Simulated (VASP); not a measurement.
# LiH13O7 in VASP: single point with PBE+D3(BJ)

Aim: the single point of LiH13O7 with PBE+D3(BJ).

Program: VASP 6.6.1. These are calculated values, not measurements. Logs are shortened: lines on timing, memory, paths and dates and some standing lists are left out, and cuts for length are marked.

### 1 The cell of the first run

The cell holds a disordered packing, 21 atoms: a = 6.269 Å, b = 6.269 Å, c = 6.269 Å, α = 90.00°, β = 90.00°, γ = 90.00°.

### 2 Single point, PBE+D3(BJ)

Contents of INCAR:

```
SYSTEM = LiH13O7
PREC = Accurate
ENCUT = 650
EDIFF = 1E-6
ISMEAR = -1
SIGMA = 0.02
LREAL = .False.
LASPH = .True.
NELM = 120
ALGO = Normal
ISIF = 2
LWAVE = .False.
LCHARG = .False.
GGA = PE
IVDW = 12
NBANDS = 45
GGA_COMPAT = .False.
```

Contents of KPOINTS:

```
regular mesh
0
Gamma
  1 1 1
  0 0 0
```

Contents of POSCAR:

```
LiH13O7
1.0
    6.2692210000      0.0000000000      0.0000000000
    0.0000000000      6.2692210000      0.0000000000
    0.0000000000      0.0000000000      6.2692210000
O H Li
7 13 1
Direct
    0.6642611578      0.2687893759      0.2417206221
    0.0178012547      1.0695587219      0.7630932137
    0.4596105322      0.2317991342      0.7404747735
    0.2186077026      0.6581200439      0.8564221934
    0.3024139682      0.4285380911      0.4138313197
    0.8739841840      0.5192511159      0.5485051492
    0.3530263170      0.8832197812      0.5594474975
    0.5092658243      0.2943906428      0.2713893800
    0.6978219463      0.1946812850      0.1110185779
    0.0544086737      0.9909205625      0.8910357443
    0.1142406688      0.9885279208      0.6591409044
    0.4451908778      0.0764688308      0.6797016727
    0.6104267181      0.2736065613      0.7589619189
    0.3452582067      0.6013027775      0.9317744581
    0.2893979970      0.7143471254      0.7111090836
    0.3215391514      0.5849052059      0.3912288305
    0.3684827828      0.3865871055      0.5534020894
    0.9524309320      0.6513089904      0.5259186109
    0.8256847222      0.4611258719      0.4094767117
    0.4851001424      0.8503927362      0.4782890889
    0.0998848182      0.3674619223      0.7133581668
```

Potentials or basis: VASP PAW PBE potentials, release 64 (O, H, Li_sv).

The run is started by

```
cat potpaw_PBE.64/O/POTCAR potpaw_PBE.64/H/POTCAR potpaw_PBE.64/Li_sv/POTCAR > POTCAR
mpirun -np 1 vasp_gam > vasp.out
```

OUTCAR:

```text
SYSTEM = LiH13O7
   PREC = Accurate
   ENCUT = 650
   EDIFF = 1E-6
   ISMEAR = -1
   LREAL = .False.
   LASPH = .True.
   NELM = 120
   ISIF = 2
   GGA = PE
   IVDW = 12
 IVDW          = 12

 ion  position               nearest neighbor table
   1  0.664  0.269  0.242-   9 0.97   8 1.00
   2  0.018  0.070  0.763-  10 0.97  11 1.02  21 1.96
   3  0.460  0.232  0.740-  13 0.99  12 1.05
   4  0.219  0.658  0.856-  14 0.99  15 1.07  21 2.16
   5  0.302  0.429  0.414-  16 1.00  17 1.00
   6  0.874  0.519  0.549-  18 0.97  19 0.99  21 1.99
   7  0.353  0.883  0.559-  20 0.99
   8  0.509  0.294  0.271-   1 1.00
   9  0.698  0.195  0.111-   1 0.97
  10  0.054  0.991  0.891-   2 0.97
  11  0.114  0.989  0.659-   2 1.02
  12  0.445  0.076  0.680-   3 1.05
  13  0.610  0.274  0.759-   3 0.99
  14  0.345  0.601  0.932-   4 0.99
  15  0.289  0.714  0.711-   4 1.07
  16  0.322  0.585  0.391-   5 1.00
  17  0.368  0.387  0.553-   5 1.00
  18  0.952  0.651  0.526-   6 0.97
  19  0.826  0.461  0.409-   6 0.99
  20  0.485  0.850  0.478-   7 0.99
  21  0.100  0.367  0.713-   2 1.96   6 1.99   4 2.16

  LATTYP: Found a simple cubic cell.
 ALAT       =     6.2692210000

  Lattice vectors:

 A1 = (   6.2692210000,   0.0000000000,   0.0000000000)
 A2 = (   0.0000000000,   6.2692210000,   0.0000000000)
 A3 = (   0.0000000000,   0.0000000000,   6.2692210000)

Analysis of symmetry for initial positions (statically):
=====================================================================
 Subroutine PRICEL returns:
 Original cell was already a primitive cell.

 Routine SETGRP: Setting up the symmetry group for a
 simple cubic supercell.

 Subroutine GETGRP returns: Found  1 space group operations
 (whereof  1 operations were pure point group operations)
 out of a pool of 48 trial point group operations.

The static configuration has the point symmetry C_1 .

Analysis of symmetry for dynamics (positions and initial velocities):
=====================================================================
 Subroutine PRICEL returns:
 Original cell was already a primitive cell.

 Routine SETGRP: Setting up the symmetry group for a
 simple cubic supercell.

 Subroutine GETGRP returns: Found  1 space group operations
 (whereof  1 operations were pure point group operations)
 out of a pool of 48 trial point group operations.

The dynamic configuration has the point symmetry C_1 .

 Subroutine INISYM returns: Found  1 space group operations
 (whereof  1 operations are pure point group operations),
 and found     1 'primitive' translations

----------------------------------------------------------------------------------------

                                     Primitive cell

  volume of cell :     246.4000

  direct lattice vectors                    reciprocal lattice vectors
     6.269221000  0.000000000  0.000000000     0.159509451  0.000000000  0.000000000
     0.000000000  6.269221000  0.000000000     0.000000000  0.159509451  0.000000000
     0.000000000  0.000000000  6.269221000     0.000000000  0.000000000  0.159509451

  length of vectors
     6.269221000  6.269221000  6.269221000     0.159509451  0.159509451  0.159509451

  position of ions in fractional coordinates (direct lattice)
     0.664261158  0.268789376  0.241720622
     0.017801255  0.069558722  0.763093214
     0.459610532  0.231799134  0.740474773
     0.218607703  0.658120044  0.856422193
     0.302413968  0.428538091  0.413831320
     0.873984184  0.519251116  0.548505149
     0.353026317  0.883219781  0.559447498
     0.509265824  0.294390643  0.271389380
     0.697821946  0.194681285  0.111018578
     0.054408674  0.990920563  0.891035744
     0.114240669  0.988527921  0.659140904
     0.445190878  0.076468831  0.679701673
     0.610426718  0.273606561  0.758961919
     0.345258207  0.601302778  0.931774458
     0.289397997  0.714347125  0.711109084
     0.321539151  0.584905206  0.391228830
     0.368482783  0.386587105  0.553402089
     0.952430932  0.651308990  0.525918611
     0.825684722  0.461125872  0.409476712
     0.485100142  0.850392736  0.478289089
     0.099884818  0.367461922  0.713358167

  ion indices of the primitive-cell ions
   primitive index   ion index
                 1           1
                 2           2
                 3           3
                 4           4
                 5           5
                 6           6
                 7           7
                 8           8
                 9           9
                10          10
                11          11
                12          12
                13          13
                14          14
                15          15
                16          16
                17          17
                18          18
                19          19
                20          20
                21          21

----------------------------------------------------------------------------------------

 KPOINTS: regular mesh

Automatic generation of k-mesh.
 Grid dimensions read from file:
 generate k-points for:    1    1    1

 Generating k-lattice:

  Cartesian coordinates                     Fractional coordinates (reciprocal lattice)
     0.159509451  0.000000000  0.000000000     1.000000000  0.000000000  0.000000000
     0.000000000  0.159509451  0.000000000     0.000000000  1.000000000  0.000000000
     0.000000000  0.000000000  0.159509451     0.000000000  0.000000000  1.000000000

  Length of vectors
     0.159509451  0.159509451  0.159509451

  Shift w.r.t. Gamma in fractional coordinates (k-lattice)
     0.000000000  0.000000000  0.000000000

 Subroutine IBZKPT returns following result:
 ===========================================

 Found      1 irreducible k-points:

 Following reciprocal coordinates:
            Coordinates               Weight
  0.000000  0.000000  0.000000      1.000000
   k-points           NKPTS =      1   k-points in BZ     NKDIM =      1   number of bands    NBANDS=     45
   number of dos      NEDOS =    301   number of ions     NIONS =     21
   total plane-waves  NPLWV = 157464
   dimension x,y,z NGX =    54 NGY =   54 NGZ =   54
   dimension x,y,z NGXF=   108 NGYF=  108 NGZF=  108
   ions per type =               7  13   1
   NGX,Y,Z   is equivalent  to a cutoff of  14.32, 14.32, 14.32 a.u.
   NGXF,Y,Z  is equivalent  to a cutoff of  28.64, 28.64, 28.64 a.u.
 SYSTEM =  LiH13O7
   PREC   = accura    normal or accurate (medium, high low for compatibility)
   ISTART =      0    job   : 0-new  1-cont  2-samecut
   ICHARG =      2    charge: 1-file 2-atom 10-const
   ISPIN  =      1    spin polarized calculation?
   LNONCOLLINEAR =      F non collinear calculations
   LSORBIT =      F    spin-orbit coupling
   LASPH  =      T    aspherical Exc in radial PAW
   ENCUT  =  650.0 eV  47.77 Ry    6.91 a.u.  13.03 13.03 13.03*2*pi/ulx,y,z
   NELM   =    120;   NELMIN=  2; NELMDL= -5     # of ELM steps
   EDIFF  = 0.1E-05   stopping-criterion for ELM
   LREAL  =      F    real-space projection
   EDIFFG = 0.1E-04   stopping-criterion for IOM
   NSW    =      0    number of steps for IOM
   IBRION =     -1    ionic relax: 0-MD 1-quasi-New 2-CG
   NFREE  =      0    steps in history (QN), initial steepest desc. (CG)
   ISIF   =      2    stress and relaxation
   ISYM   =      2    0-nonsym 1-usesym 2-fastsym
   POTIM  = 0.5000    time-step for ionic-motion
   TEBEG  =    0.0;   TEEND  =   0.0 temperature during run
   PSTRESS=    0.0 pullay stress
   NELECT =      58.0000    total number of electrons
   NUPDOWN=      -1.0000    fix difference up-down
   EMIN   =  10.00;   EMAX   =-10.00  energy-range for DOS
   EFERMI =   0.00;   METHOD = LEGACY
   ISMEAR =    -1;   SIGMA  =   0.02  broadening in eV -4-tet -1-fermi 0-gaus
   EFERMI_NEDOS =   21; number of points for ismear=-14 and -15
   IALGO  =     38    algorithm
   IMIX   =      4    mixing-type and parameters
     AMIX     =   0.40;   BMIX     =  1.00
     AMIX_MAG =   1.60;   BMIX_MAG =  1.00
  volume/ion in A,a.u.               =      11.73        79.18
  Fermi-wavevector in a.u.,A,eV,Ry     =   1.010812  1.910159 13.901641  1.021742
  Thomas-Fermi vector in A             =   2.143824
   LORBIT       =      0    0 simple, 1 ext, 2 COOP (PROOUT), +10 PAW based schemes
   GGA     = PE    functional components
   LHFCALC =     F    Hartree Fock is set to
   AEXX    =    0.0000 exact exchange contribution
   IVDW    =    12    specifies the selected vdW correction
   LEPSILON=     F    determine dielectric tensor
   LRPA    =     F    only Hartree local field effects (RPA)
 non-spin polarized calculation
  energy-cutoff  :      650.00
  volume of cell :      246.40
 maximum number of plane-waves:      4586
 NGX is ok and might be reduce to    54

 number of electron      58.0000002 magnetization

 Free energy of the ion-electron system (eV)
  ---------------------------------------------------
  ext. energy  EPLUGINS =         0.00000000
  ---------------------------------------------------
  free energy    TOTEN  =      -101.46314500 eV

  energy without entropy =     -101.46314500  energy(sigma->0) =     -101.46314500

 E-fermi :  -2.7128     XC(G=0):  -6.2688

 val. band max:       -3.1991210484   @ k =   0.0000   0.0000   0.0000
 cond. band min:       0.5163413890   @ k =   0.0000   0.0000   0.0000
 fundamental gap:      3.7154624374
 Fermi energy:        -2.7128064816

 k-point     1 :       0.0000    0.0000    0.0000
  band No.  band energies     occupation
      1     -46.4601      2.00000
      2     -22.6215      2.00000
      3     -22.4805      2.00000
      4     -22.2988      2.00000
      5     -21.9076      2.00000
      6     -21.6537      2.00000
      7     -21.5546      2.00000
      8     -19.9115      2.00000
      9     -10.7981      2.00000
     10     -10.5824      2.00000
     11     -10.3029      2.00000
     12     -10.0803      2.00000
     13      -9.8666      2.00000
     14      -9.4694      2.00000
     15      -7.6083      2.00000
     16      -7.2443      2.00000
     17      -6.9823      2.00000
     18      -6.7523      2.00000
     19      -6.2266      2.00000
     20      -6.0765      2.00000
     21      -5.7381      2.00000
     22      -5.1868      2.00000
     23      -4.7979      2.00000
     24      -4.5025      2.00000
     25      -4.3112      2.00000
     26      -4.2665      2.00000
     27      -4.0241      2.00000
     28      -3.5654      2.00000
     29      -3.1991      2.00000
     30       0.5163      0.00000
     31       3.7238      0.00000
     32       3.8843      0.00000
     33       4.3143      0.00000
     34       4.6381      0.00000
     35       4.8793      0.00000
     36       5.2092      0.00000
     37       5.9061      0.00000
     38       6.0621      0.00000
     39       6.2968      0.00000
     40       6.5705      0.00000
     41       6.8479      0.00000
 [bands above 41 left out]

------------------------ aborting loop because EDIFF is reached ----------------------------------------

 Edisp (eV)   -0.76116

 E8    (eV) :    -0.1782

  FORCE on cell =-STRESS in cart. coord.  units (eV):
  Direction    XX          YY          ZZ          XY          YZ          ZX
  --------------------------------------------------------------------------------------
  -------------------------------------------------------------------------------------
  Total      -2.87642    -3.11575    -1.06451     0.26057    -1.27745     0.54393
  in kB     -18.70347   -20.25965    -6.92181     1.69432    -8.30639     3.53683
  external pressure =      -15.29 kB  Pullay stress =        0.00 kB

 VOLUME and BASIS-vectors are now :
 -----------------------------------------------------------------------------
  energy-cutoff  :      650.00
  volume of cell :      246.40
      direct lattice vectors                 reciprocal lattice vectors
     6.269221000  0.000000000  0.000000000     0.159509451  0.000000000  0.000000000
     0.000000000  6.269221000  0.000000000     0.000000000  0.159509451  0.000000000
     0.000000000  0.000000000  6.269221000     0.000000000  0.000000000  0.159509451

 POSITION                                       TOTAL-FORCE (eV/Angst)
 -----------------------------------------------------------------------------------
      4.16440      1.68510      1.51540         0.386140      0.435421      0.650299
      0.11160      0.43608      4.78400         0.566203     -0.550164     -0.947087
      2.88140      1.45320      4.64220         0.618220      0.277921      0.489609
      1.37050      4.12590      5.36910         0.785020     -1.114743     -0.227597
      1.89590      2.68660      2.59440        -0.137060      0.630465     -0.658863
      5.47920      3.25530      3.43870        -0.237672     -0.001690      0.245388
      2.21320      5.53710      3.50730         0.999118     -0.572206     -0.565499
      3.19270      1.84560      1.70140         0.369772     -0.159799     -0.481024
      4.37480      1.22050      0.69600        -0.599187     -0.049436     -0.119308
      0.34110      6.21230      5.58610         0.022581     -0.167277      0.414932
      0.71620      6.19730      4.13230        -0.525546      0.834830      0.403524
      2.79100      0.47940      4.26120        -0.104808      0.284275     -0.111667
      3.82690      1.71530      4.75810        -0.711242     -0.371812     -0.346137
      2.16450      3.76970      5.84150        -0.720954      0.276387     -0.152996
      1.81430      4.47840      4.45810        -0.151289      0.747835      0.799204
      2.01580      3.66690      2.45270        -0.148703     -0.796839      0.480097
      2.31010      2.42360      3.46940         0.697313     -0.108112     -0.243011
      5.97100      4.08320      3.29710        -0.217229     -0.078675     -0.246068
      5.17640      2.89090      2.56710         0.092247     -0.050085      0.142126
      3.04120      5.33130      2.99850        -0.874942      0.328833      0.382795
      0.62620      2.30370      4.47220        -0.107982      0.204869      0.091284
 -----------------------------------------------------------------------------------
    total drift:                                0.001017     -0.000735     -0.000463

  FREE ENERGIE OF THE ION-ELECTRON SYSTEM (eV)
  ---------------------------------------------------
  free  energy   TOTEN  =      -102.2243039035 eV

  energy  without entropy=     -102.2243039034  energy(sigma->0) =     -102.22430390
```

It took 50 s on 1 thread of Intel Xeon 8481C, shared host; peak memory 0.37 GiB.

Results:

```
Free energy                : -102.2243 eV
Pressure                   : -1.5 GPa
Largest force              : 1.382 eV/Å
Dispersion energy per atom : -0.036 eV
```

Forces in eV/Å, atoms in the order of the input:
```
O    0.386  0.435  0.650
O    0.566 -0.550 -0.947
O    0.618  0.278  0.490
O    0.785 -1.115 -0.228
O   -0.137  0.630 -0.659
O   -0.238 -0.002  0.245
O    0.999 -0.572 -0.565
H    0.370 -0.160 -0.481
H   -0.599 -0.049 -0.119
H    0.023 -0.167  0.415
H   -0.526  0.835  0.404
H   -0.105  0.284 -0.112
H   -0.711 -0.372 -0.346
H   -0.721  0.276 -0.153
H   -0.151  0.748  0.799
H   -0.149 -0.797  0.480
H    0.697 -0.108 -0.243
H   -0.217 -0.079 -0.246
H    0.092 -0.050  0.142
H   -0.875  0.329  0.383
Li  -0.108  0.205  0.091
```

Stress tensor (GPa, compression positive):
```
-1.87  0.17  0.35
 0.17 -2.03 -0.83
 0.35 -0.83 -0.69
```

Caveat: the k points lie up to 1.00 Å⁻¹ apart, too coarse for converged energies, forces and pressures; the atoms stand as in a frame of molecular dynamics.
